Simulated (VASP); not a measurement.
A run of VASP 6.6.1 is set up as follows.

Contents of INCAR:

```
SYSTEM = Hf
  ALGO = Normal
  EDIFF = 1E-8
  ENCUT = 520
  GGA = PE
  ISIF = 2
  ISMEAR = -1
  LASPH = .True.
  LCHARG = .False.
  LEFG = .True.
  LREAL = .False.
  LWAVE = .False.
  NBANDS = 11
  NELM = 100
  PREC = Accurate
  SIGMA = 0.08
```

Contents of KPOINTS:

```
k-points
0
Gamma
  16 16 16
  0 0 0
```

File POSCAR:

```
Hf
1.0
   -1.7853448643      1.7853448643      1.7853448643
    1.7853448643     -1.7853448643      1.7853448643
    1.7853448643      1.7853448643     -1.7853448643
Hf
1
Direct
    0.0000000000      0.0000000000      0.0000000000
```

Potentials or basis: VASP PAW PBE potentials, release 64 (Hf_pv).

Run with:

```sh
$ cat potpaw_PBE.64/Hf_pv/POTCAR > POTCAR
$ mpirun -np 1 vasp_std > vasp.out
```

**Question.** What does it give for the band gap on the k mesh?

**Answer.** Zero (band 5 reaches 5.97 eV, above the bottom of band 6 at 3.74 eV).

**Question.** Predict the pressure.

**Answer.** -2.2 GPa.

Caveat: without QUAD_EFG the Cq values of the log hold for a quadrupole moment of 1 mb, not for the nuclei; spin-orbit coupling is left out, which moves the levels of the heavy elements.

Time and hardware: the VASP run behind this needed 23 s (wall time) on one MPI rank of Intel Xeon 6975P-C. The host was shared, so the time is rough.
